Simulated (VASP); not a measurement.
Input of a VASP 6.6.1 run:

Contents of INCAR:

```
PREC = Accurate
ENCUT = 400
EDIFF = 1E-8
ISMEAR = -1
SIGMA = 0.02
LREAL = F
LASPH = T
NELM = 120
ALGO = Normal
ISIF = 2
LWAVE = F
LCHARG = F
GGA = PE
LEFG = T
NBANDS = 16
GGA_COMPAT = F
```

KPOINTS

```
regular mesh
0
Gamma
  7 7 7
```

POSCAR

```
CdS
1.0
    0.0000000000      2.9429534649      2.9723829996
    2.9429534649      0.0000000000      2.9723829996
    2.9429534649      2.9429534649      0.0000000000
Cd S
1 1
Direct
    0.0000000000      0.0000000000      0.0000000000
    0.7500000000      0.7500000000      0.7500000000
```

Potentials or basis: VASP PAW PBE potentials, release 64 (Cd, S).

Launch:

```bash
$ cat potpaw_PBE.64/Cd/POTCAR potpaw_PBE.64/S/POTCAR > POTCAR
$ mpirun -np 1 vasp_std > vasp.out
```

Question: Estimate the band gap on the k mesh.

Answer: 1.06 eV.

Question: Estimate the pressure.

Answer: 0.5 GPa.

Stress tensor (GPa, compression positive):
```
0.56 0.00 0.00
0.00 0.56 0.00
0.00 0.00 0.37
```

Caveat: the cell differs from its parent crystal (zz strain of +1 %); without QUAD_EFG the Cq values of the log hold for a quadrupole moment of 1 mb, not for the nuclei.

Cost: the VASP run behind this (2 atoms in its input) needed 19 s on one MPI rank of Intel Xeon Platinum 8488C (Sapphire Rapids). The host was shared with other jobs.
